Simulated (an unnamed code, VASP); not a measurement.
**Ta4O in VASP and in the unnamed code**

```
CELL_PARAMETERS angstrom
3.31897 0.00000 0.00000
0.00000 3.31897 0.00000
0.00000 0.00000 21.79966
ATOMIC_POSITIONS crystal
Ta 0.50000 0.50000 0.18349
Ta 0.00000 0.00000 0.25961
Ta 0.50000 0.50000 0.33515
Ta 0.00000 0.00000 0.40366
O 0.16667 0.00000 0.48944
```

Alike in both runs: task single point; functional PBE; k mesh 8 × 8 × 1; occupations gaussian, width 0.1 eV; collinear spin.

|  | VASP | unnamed code |
| --- | --- | --- |
| version | VASP 6.6.1 | unnamed code |
| potentials or method | VASP PAW PBE potentials, release 64 (Ta_pv, O) | scalar-relativistic, plane waves, PAW |
| plane-wave cutoff (eV) | 520 | 420 |
| valence electrons in the cell | 50 | 58 |

```csv
,VASP,unnamed code,unnamed code less VASP
gap on the k mesh at the Fermi level (eV),none,none,-
rms of the force components (eV/Å),2.402,2.455,+0.0526
net moment per atom (μB),0.00,0.00,0.000
"work function, face that differs most (eV)",9.17,9.15,-0.013
```

Atom by atom the forces differ by 0.057 eV/Å (rms over components). A gap of «none» marks a metal or a gap that the smearing closes. VASP's potentials hold 50 valence electrons a cell and the unnamed code's 58, so a difference there can come from the potentials and not from the codes. The unnamed code's warnings: seeded moment not kept.

Neither program's run includes spin-orbit coupling.

Run times:

|  | VASP | unnamed code |
| --- | --- | --- |
| wall time | not given | 34 s |
| run on | 1 core | 1 thread |
| processor | Intel Xeon Platinum 8275CL (Skylake/Cascade Lake) | Intel Xeon 6975P-C (Granite Rapids) |
| launch command | `mpirun -np 1 vasp_std > vasp.out` | `dft run input.yaml --threads 1 --pin off --max-ram 3072MiB --backend cpu --events-out ev --progress --plain --runs-dir out` |

Each time is that of a single run on a host shared with other jobs, which can slow it. A run may also have computed things that aren't shown. The unnamed code was a development build.
